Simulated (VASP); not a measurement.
Input of a VASP 6.6.1 run:

The input INCAR:

```
SYSTEM = Cu
PREC     = Accurate       ! precision mode
ENCUT    = 600            ! plane-wave cutoff, eV
EDIFF    = 1E-6           ! SCF threshold, eV
ISMEAR   = 0              ! smearing method
SIGMA    = 0.1            ! smearing width, eV
LREAL    = .FALSE.        ! projectors in reciprocal space
LASPH    = .TRUE.         ! aspherical terms in the spheres
NELM     = 120            ! most SCF steps
ALGO     = Normal         ! electronic algorithm
ISIF     = 2              ! what is computed and relaxed
LWAVE    = .FALSE.        ! write WAVECAR
LCHARG   = .FALSE.        ! write CHGCAR
GGA      = PS             ! functional
NBANDS   = 12             ! bands
GGA_COMPAT= .FALSE.
```

The input KPOINTS:

```
Automatic mesh
0
G
  8 8 8
  0 0 0
```

Contents of POSCAR:

```
Cu
1.0
    0.0000000000      1.7850000000      1.7850000000
    1.7850000000      0.0000000000      1.7850000000
    1.7850000000      1.7850000000      0.0000000000
Cu
1
Direct
    0.0000000000      0.0000000000      0.0000000000
```

Potentials or basis: VASP PAW PBE potentials, release 64 (Cu).

The run is started by

```sh
$ cat potpaw_PBE.64/Cu/POTCAR > POTCAR
$ mpirun -np 1 vasp_std > vasp.out
```

(1) What does it give for the band gap on the k mesh?

(2) Estimate the pressure.

Results:

(1) zero (an odd number of electrons rules out a gap without spin polarisation).

(2) 0.8 GPa.

Caveat: the k points lie up to 0.38 Å⁻¹ apart, too coarse for converged energies and pressures of a metal; the PAW data sets were made with another functional, which shifts forces and pressure a little.

The PBEsol single point behind this took 4.3 s of wall time on one MPI rank of Intel Xeon 8481C. The host was shared with other jobs.
